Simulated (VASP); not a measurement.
# MgO (Fm-3m) in VASP: notebook

MgO is run at these levels: PBE; tasks: vibrations by perturbation theory, single point.

All numbers are computed with VASP 6.6.1; they aren't measurements. Logs are shortened: lines on timing, memory, paths and dates and some standing lists are left out, and cuts for length are marked.

### 1 The cell of the first run

Symmetry: Fm-3m, No. 225, cubic system. The conventional cell has a = 4.254 Å, b = 4.254 Å, c = 4.254 Å, α = 90.00°, β = 90.00°, γ = 90.00°. Mg (site symmetry m-3m) has 6 O at 2.13 Å within 2.8 Å. Within 2.8 Å of O (site symmetry m-3m) lie 6 Mg at 2.13 Å.

### 2 Vibrations by perturbation theory, PBE

Input file INCAR:

```
SYSTEM = MgO
ALGO     = Normal         ! electronic algorithm
EDIFF    = 1E-8           ! SCF threshold, eV
ENCUT    = 600            ! plane-wave cutoff, eV
GGA      = PE             ! functional
GGA_COMPAT= .False.      
IBRION   = 8              ! ionic algorithm
ISIF     = 2              ! what is computed and relaxed
ISMEAR   = 0              ! smearing method
LASPH    = .True.         ! aspherical terms in the spheres
LCHARG   = .False.        ! write CHGCAR
LREAL    = .False.        ! projectors in reciprocal space
LWAVE    = .False.        ! write WAVECAR
NELM     = 120            ! most SCF steps
NSW      = 1              ! ionic steps
PREC     = Accurate       ! precision mode
SIGMA    = 0.01           ! smearing width, eV
```

Input file KPOINTS:

```
k-points
0
Gamma
  10 10 10
  0 0 0
```

Input file POSCAR:

```
MgO
1.0
    0.0000000000      2.1268522619      2.1268522619
    2.1268522619      0.0000000000      2.1268522619
    2.1268522619      2.1268522619      0.0000000000
Mg O
1 1
Direct
    0.0000000000      0.0000000000      0.0000000000
    0.5000000000      0.5000000000      0.5000000000
```

Potentials or basis: VASP PAW PBE potentials, release 64 (Mg, O).

The run is started by

```sh
$ cat potpaw_PBE.64/Mg/POTCAR potpaw_PBE.64/O/POTCAR > POTCAR
$ mpirun -np 1 vasp_std > vasp.out
```

OUTCAR:

```text
SYSTEM = MgO
   EDIFF = 1E-8
   ENCUT = 600
   GGA = PE
   IBRION = 8
   ISIF = 2
   ISMEAR = 0
   LASPH = .True.
   LREAL = .False.
   NELM = 120
   NSW = 1
   PREC = Accurate

 ion  position               nearest neighbor table
   1  0.000  0.000  0.000-   2 2.13   2 2.13   2 2.13   2 2.13   2 2.13   2 2.13
   2  0.500  0.500  0.500-   1 2.13   1 2.13   1 2.13   1 2.13   1 2.13   1 2.13

  LATTYP: Found a face centered cubic cell.
 ALAT       =     4.2537045238

  Lattice vectors:

 A1 = (   0.0000000000,   2.1268522619,   2.1268522619)
 A2 = (   2.1268522619,   0.0000000000,   2.1268522619)
 A3 = (   2.1268522619,   2.1268522619,   0.0000000000)

Analysis of symmetry for initial positions (statically):
=====================================================================
 Subroutine PRICEL returns:
 Original cell was already a primitive cell.

 Routine SETGRP: Setting up the symmetry group for a
 face centered cubic supercell.

 Subroutine GETGRP returns: Found 48 space group operations
 (whereof 48 operations were pure point group operations)
 out of a pool of 48 trial point group operations.

The static configuration has the point symmetry O_h .

Analysis of symmetry for dynamics (positions and initial velocities):
=====================================================================
 Subroutine PRICEL returns:
 Original cell was already a primitive cell.

 Routine SETGRP: Setting up the symmetry group for a
 face centered cubic supercell.

 Subroutine GETGRP returns: Found 48 space group operations
 (whereof 48 operations were pure point group operations)
 out of a pool of 48 trial point group operations.

The dynamic configuration has the point symmetry O_h .

 Subroutine INISYM returns: Found 48 space group operations
 (whereof 48 operations are pure point group operations),
 and found     1 'primitive' translations

----------------------------------------------------------------------------------------

                                     Primitive cell

  volume of cell :      19.2416

  direct lattice vectors                    reciprocal lattice vectors
     0.000000000  2.126852262  2.126852262    -0.235089202  0.235089202  0.235089202
     2.126852262  0.000000000  2.126852262     0.235089202 -0.235089202  0.235089202
     2.126852262  2.126852262  0.000000000     0.235089202  0.235089202 -0.235089202

  length of vectors
     3.007823314  3.007823314  3.007823314     0.407186441  0.407186441  0.407186441

  position of ions in fractional coordinates (direct lattice)
     0.000000000  0.000000000  0.000000000
     0.500000000  0.500000000  0.500000000

  ion indices of the primitive-cell ions
   primitive index   ion index
                 1           1
                 2           2

----------------------------------------------------------------------------------------

 KPOINTS: k-points

Automatic generation of k-mesh.
 Grid dimensions read from file:
 generate k-points for:   10   10   10

 Generating k-lattice:

  Cartesian coordinates                     Fractional coordinates (reciprocal lattice)
    -0.023508920  0.023508920  0.023508920     0.100000000  0.000000000  0.000000000
     0.023508920 -0.023508920  0.023508920     0.000000000  0.100000000  0.000000000
     0.023508920  0.023508920 -0.023508920     0.000000000  0.000000000  0.100000000

  Length of vectors
     0.040718644  0.040718644  0.040718644

  Shift w.r.t. Gamma in fractional coordinates (k-lattice)
     0.000000000  0.000000000  0.000000000

 Subroutine IBZKPT returns following result:
 ===========================================

 Found     47 irreducible k-points:

 Following reciprocal coordinates:
            Coordinates               Weight
  0.000000  0.000000  0.000000      1.000000
  0.100000  0.000000  0.000000      8.000000
  0.200000  0.000000  0.000000      8.000000
  0.300000  0.000000  0.000000      8.000000
  0.400000  0.000000  0.000000      8.000000
  0.500000  0.000000  0.000000      4.000000
[... 16 lines left out ...]
  0.300000  0.300000  0.000000      6.000000
  0.400000  0.300000  0.000000     24.000000
 [... further k-points ...]
[... 20 lines left out ...]
   EDIFFG = 0.1E-06   stopping-criterion for IOM
   NSW    =      1    number of steps for IOM
   IBRION =      8    ionic relax: 0-MD 1-quasi-New 2-CG
   NFREE  =      0    steps in history (QN), initial steepest desc. (CG)
   ISIF   =      2    stress and relaxation
   ISYM   =      2    0-nonsym 1-usesym 2-fastsym
   POTIM  = 0.5000    time-step for ionic-motion
   TEBEG  =    0.0;   TEEND  =   0.0 temperature during run
   PSTRESS=    0.0 pullay stress
   NELECT =       8.0000    total number of electrons
   NUPDOWN=      -1.0000    fix difference up-down
   EMIN   =  10.00;   EMAX   =-10.00  energy-range for DOS
   EFERMI =   0.00;   METHOD = LEGACY
   ISMEAR =     0;   SIGMA  =   0.01  broadening in eV -4-tet -1-fermi 0-gaus
   EFERMI_NEDOS =   21; number of points for ismear=-14 and -15
   IALGO  =     38    algorithm
   IMIX   =      4    mixing-type and parameters
     AMIX     =   0.40;   BMIX     =  1.00
     AMIX_MAG =   1.60;   BMIX_MAG =  1.00
  volume/ion in A,a.u.               =       9.62        64.92
  Fermi-wavevector in a.u.,A,eV,Ry     =   1.221868  2.308995 20.312962  1.492961
  Thomas-Fermi vector in A             =   2.357035
   LORBIT       =      0    0 simple, 1 ext, 2 COOP (PROOUT), +10 PAW based schemes
   GGA     = PE    functional components
   LHFCALC =     F    Hartree Fock is set to
   AEXX    =    0.0000 exact exchange contribution
   IVDW    =     0    specifies the selected vdW correction
   LEPSILON=     F    determine dielectric tensor
   LRPA    =     F    only Hartree local field effects (RPA)
 non-spin polarized calculation
 Gauss-broadening in eV      SIGMA  =   0.01
  energy-cutoff  :      600.00
  volume of cell :       19.24
 maximum number of plane-waves:       656
   NGX = 13   NGY = 13   NGZ = 13

--------------------------------------- Ionic step        1  -------------------------------------------

 number of electron       8.0000004 magnetization

 Free energy of the ion-electron system (eV)
  ---------------------------------------------------
  ext. energy  EPLUGINS =         0.00000000
  ---------------------------------------------------
  free energy    TOTEN  =       -11.91483391 eV

  energy without entropy =      -11.91483391  energy(sigma->0) =      -11.91483391

 E-fermi :   3.0522     XC(G=0): -10.9393

 val. band max:        2.9667175557   @ k =   0.0000   0.0000   0.0000
 cond. band min:       7.4127089284   @ k =   0.0000   0.0000   0.0000
 fundamental gap:      4.4459913727
 Fermi energy:         3.0522240589

 k-point     1 :       0.0000    0.0000    0.0000
  band No.  band energies     occupation
      1     -14.1471      2.00000
      2       2.9667      2.00000
      3       2.9667      2.00000
      4       2.9667      2.00000
      5       7.4127      0.00000
      6      18.6015      0.00000
      7      18.6015      0.00000
      8      18.6016      0.00000
[... 243 lines left out ...]
 k-point    24 :       0.4000    0.3000    0.0000
  band No.  band energies     occupation
      1     -12.9761      2.00000
      2      -0.5125      2.00000
      3       1.7063      2.00000
      4       1.9178      2.00000
      5      12.2518      0.00000
      6      13.0526      0.00000
      7      16.2579      0.00000
      8      20.7599      0.00000

 [... further k-points ...]

------------------------ aborting loop because EDIFF is reached ----------------------------------------

  FORCE on cell =-STRESS in cart. coord.  units (eV):
  Direction    XX          YY          ZZ          XY          YZ          ZX
  --------------------------------------------------------------------------------------
  -------------------------------------------------------------------------------------
  Total       -0.1153493     -0.1153493     -0.1153493      0.0000000      0.0000000      0.0000000
  in kB       -9.6046973     -9.6046973     -9.6046973      0.0000000      0.0000000      0.0000000
  external PRESSURE =      -9.6046973 kB  Pullay stress =       0.0000000 kB

 VOLUME and BASIS-vectors are now :
 -----------------------------------------------------------------------------
  energy-cutoff  :      600.00
  volume of cell :       19.24
      direct lattice vectors                 reciprocal lattice vectors
     0.000000000  2.126852262  2.126852262    -0.235089202  0.235089202  0.235089202
     2.126852262  0.000000000  2.126852262     0.235089202 -0.235089202  0.235089202
     2.126852262  2.126852262  0.000000000     0.235089202  0.235089202 -0.235089202

 POSITION                                       TOTAL-FORCE (eV/Angst)
 -----------------------------------------------------------------------------------
      0.00000      0.00000      0.00000        -0.000000     -0.000000      0.000000
      2.12685      2.12685      2.12685         0.000000      0.000000     -0.000000
 -----------------------------------------------------------------------------------
    total drift:                               -0.000000     -0.000000      0.000000

  FREE ENERGIE OF THE ION-ELECTRON SYSTEM (eV)
  ---------------------------------------------------
  free  energy   TOTEN  =       -11.9148339120 eV

  energy  without entropy=      -11.9148339120  energy(sigma->0) =      -11.91483391

[... ionic steps 2 to 3 ...]

--------------------------------------- Ionic step        4  -------------------------------------------

------------------------ aborting loop because EDIFF is reached ----------------------------------------

[... ionic steps 5 to 6 ...]

--------------------------------------- Ionic step        7  -------------------------------------------

 Free energy of the ion-electron system (eV)
  ---------------------------------------------------
  ---------------------------------------------------
  free energy    TOTEN  =        -0.36051699 eV

  energy without entropy =       -0.36051699

------------------------ aborting loop because EDIFF is reached ----------------------------------------

 INTERNAL STRAIN TENSOR  FOR ION    2  DIRECTION 1   (eV/Angst):
 -----------------------------------------------------------------------------
    -0.00455 -0.00000  0.00000
     0.00000  0.00694  0.00000
     0.00000  0.00000  0.00694

 INTERNAL STRAIN TENSOR FOR ION    2 for displacements in x,y,z  (eV/Angst):
          X           Y           Z          XY          YZ          ZX
  --------------------------------------------------------------------------------
  x     0.00000     0.00000     0.00000     0.00000     0.00000     0.00000
  y     0.00000     0.00000     0.00000     0.00000     0.00000     0.00000
  z     0.00000     0.00000     0.00000     0.00000     0.00000     0.00000

 SECOND DERIVATIVES (NOT SYMMETRIZED)
 ------------------------------------
               1X          1Y          1Z          2X          2Y          2Z
  1X    -4.787688    0.000000    0.000000    4.787688    0.000000    0.000000
  1Y     0.000000   -4.787688    0.000000    0.000000    4.787688    0.000000
  1Z     0.000000    0.000000   -4.787688    0.000000    0.000000    4.787688
  2X     4.806294    0.000000    0.000000   -4.806294    0.000000    0.000000
  2Y     0.000000    4.806294    0.000000    0.000000   -4.806294    0.000000
  2Z     0.000000    0.000000    4.806294    0.000000    0.000000   -4.806294

 Eigenvectors and eigenvalues of the dynamical matrix
 ----------------------------------------------------

   1 f  =   11.025385 THz    69.274539 2PiTHz  367.767266 cm-1    45.597309 meV
             X         Y         Z           dx          dy          dz
      0.000000  0.000000  0.000000    -0.625971   -0.062396   -0.017667
      2.126852  2.126852  2.126852     0.773008    0.077052    0.021817
[... 21 lines left out ...]
   6 f/i=    0.010457 THz     0.065706 2PiTHz    0.348822 cm-1     0.043248 meV
             X         Y         Z           dx          dy          dz
      0.000000  0.000000  0.000000    -0.036658   -0.368526   -0.683228
      2.126852  2.126852  2.126852    -0.029685   -0.298427   -0.553268

--------------------------------------------------------------------------------------------------------

 ELASTIC MODULI CONTR FROM IONIC RELAXATION (kBar)
 Direction    XX          YY          ZZ          XY          YZ          ZX
 --------------------------------------------------------------------------------
 XX           0.0000      0.0000      0.0000      0.0000      0.0000      0.0000
 YY           0.0000      0.0000      0.0000      0.0000      0.0000      0.0000
 ZZ           0.0000      0.0000      0.0000      0.0000      0.0000      0.0000
 XY           0.0000      0.0000      0.0000      0.0000      0.0000      0.0000
 YZ           0.0000      0.0000      0.0000      0.0000      0.0000      0.0000
 ZX           0.0000      0.0000      0.0000      0.0000      0.0000      0.0000
 --------------------------------------------------------------------------------
```

Wall time 65 s (1 thread of Intel Xeon (Emerald Rapids), shared host); peak memory 0.19 GiB.

Results:

```yaml
Highest_phonon_frequency_at_Γ_LO-TO_splitting_left_out: 368 cm⁻¹
```

Phonon frequencies in cm⁻¹ (negative: imaginary):
```
              q point        frequencies
(0.000, 0.000, 0.000)  0 0 0 368 368 368
```

### 3 Single point, PBE

POSCAR is that of step 2.

Input file INCAR.step1:

```
PREC = Accurate
ENCUT = 520
EDIFF = 1E-6
ISMEAR = 0
SIGMA = 0.02
LREAL = F
LASPH = T
NELM = 120
ALGO = Normal
ISIF = 2
LWAVE = F
LCHARG = T
GGA = PE
NBANDS = 11
GGA_COMPAT = F
NEDOS = 2001
LORBIT = 11
```

Input file KPOINTS.step1:

```
Automatic mesh
0
Gamma
  10 10 10
```

Input file INCAR.step2:

```
PREC = Accurate
ENCUT = 520
EDIFF = 1E-6
ISMEAR = -5
SIGMA = 0.02
LREAL = F
LASPH = T
NELM = 120
ALGO = Normal
ISIF = 2
LWAVE = F
LCHARG = F
GGA = PE
LORBIT = 10
NBANDS = 11
NEDOS = 2001
ICHARG = 11
GGA_COMPAT = F
```

Input file KPOINTS.step2:

```
Automatic mesh
0
Gamma
  15 15 15
```

Potentials or basis: VASP PAW PBE potentials, release 64 (Mg, O).

The run is started by

```sh
$ cat potpaw_PBE.64/Mg/POTCAR potpaw_PBE.64/O/POTCAR > POTCAR
$ cp INCAR.step1 INCAR
$ cp KPOINTS.step1 KPOINTS
$ mpirun -np 1 vasp_std > vasp.out
$ cp INCAR.step2 INCAR
$ cp KPOINTS.step2 KPOINTS
$ mpirun -np 1 vasp_std > vasp.out
```

It took 24 s on 1 thread of Intel Xeon 8481C, shared host; peak memory 0.15 GiB.

The run converged. Its results:

| Quantity | Value |
| --- | --- |
| Valence electrons inside the program's atomic spheres | Mg 0.39; O 5.08 |

Levels at points of the mesh, in eV from the valence-band top:
| k point | band 2 | band 3 | band 4 | band 5 | band 6 | band 7 |
| --- | --- | --- | --- | --- | --- | --- |
| (0.00, 0.00, 0.00) | 0.00 | 0.00 | 0.00 | 4.44 | 15.63 | 15.63 |
